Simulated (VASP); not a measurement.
A run of VASP 6.6.1 is set up as follows.

The input POSCAR:

```
Tl
1.0
    0.0000000000      2.4805782638      2.4805782638
    2.4805782638      0.0000000000      2.4805782638
    2.4805782638      2.4805782638      0.0000000000
Tl
1
Direct
    0.0000000000      0.0000000000      0.0000000000
```

File INCAR.step1:

```
PREC = Accurate
ENCUT = 520
EDIFF = 1E-7
ISMEAR = 0
SIGMA = 0.05
LREAL = F
LASPH = T
NELM = 150
ALGO = Normal
ISIF = 2
LWAVE = F
LCHARG = T
MAGMOM = 0 0 0
LSORBIT = T
GGA_COMPAT = F
LORBMOM = T
GGA = PE
NBANDS = 24
```

The input KPOINTS.step1:

```
regular mesh
0
Gamma
  14 14 14
```

Contents of INCAR.step2:

```
PREC = Accurate
ENCUT = 520
EDIFF = 1E-7
ISMEAR = -5
SIGMA = 0.05
LREAL = F
LASPH = T
NELM = 150
ALGO = Normal
ISIF = 2
LWAVE = F
LCHARG = F
MAGMOM = 0 0 0
LORBIT = 11
LSORBIT = T
GGA_COMPAT = F
LORBMOM = T
GGA = PE
NBANDS = 24
NEDOS = 2001
ICHARG = 11
```

File KPOINTS.step2:

```
regular mesh
0
Gamma
  21 21 21
```

Potentials or basis: VASP PAW PBE potentials, release 64 (Tl_d).

The run is started by

```sh
$ cat potpaw_PBE.64/Tl_d/POTCAR > POTCAR
$ cp INCAR.step1 INCAR
$ cp KPOINTS.step1 KPOINTS
$ mpirun -np 1 vasp_ncl > vasp.out
$ cp INCAR.step2 INCAR
$ cp KPOINTS.step2 KPOINTS
$ mpirun -np 1 vasp_ncl > vasp.out
```

(1) What does it give for the net moment?

Results:

(1) 0.00 μB per cell.

Time and hardware: the VASP run behind this took 5 min on one MPI rank of AMD EPYC 9R14 (Zen 4). The host was shared, so the time is rough.
